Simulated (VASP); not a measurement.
Runs of VASP 6.6.1 on C. The structure is that of space group Fd-3m (No. 227), or close to it. The cells are those of the table. 

```tsv
cell	k mesh	gap on the mesh (eV)	pressure (GPa)
a = 2.544 Å, angles 120.0, 120.0, 90.0°, 2 atoms	17 × 17 × 12	4.38	0.0
a = 2.474 Å, angles 120.0, 120.0, 90.0°, 2 atoms	17 × 17 × 19	(a)	39.8
a = 2.509 Å, angles 120.0, 120.0, 90.0°, 2 atoms	17 × 17 × 19	4.48	18.0
a = 2.544 Å, angles 120.0, 120.0, 90.0°, 2 atoms	17 × 17 × 19	4.38	0.0
```

Alike in all rows: task single point; level BLYP; potentials or basis VASP PAW PBE potentials, release 64 (C); no spin polarisation; cutoff (eV) 600; smearing fermi-dirac 0.1 eV.

Task: Fill in the values left out.

Result: (a) 4.59.

Caveats: the PAW data sets were made with another functional, which shifts forces and pressure a little; an odd mesh through Γ misses points on the zone boundary, where band edges can lie (at least some runs); the cell stands under pressure (at least some runs).

Run times: 4 timed runs behind this (BLYP single point; inputs of 2 atoms) took 2.1 to 3.3 min of wall time each, on one MPI rank of virtual AMD Turin. Launch command: `mpirun -np 1 vasp_std > vasp.out`. The hosts were shared with other jobs, which can slow a run.
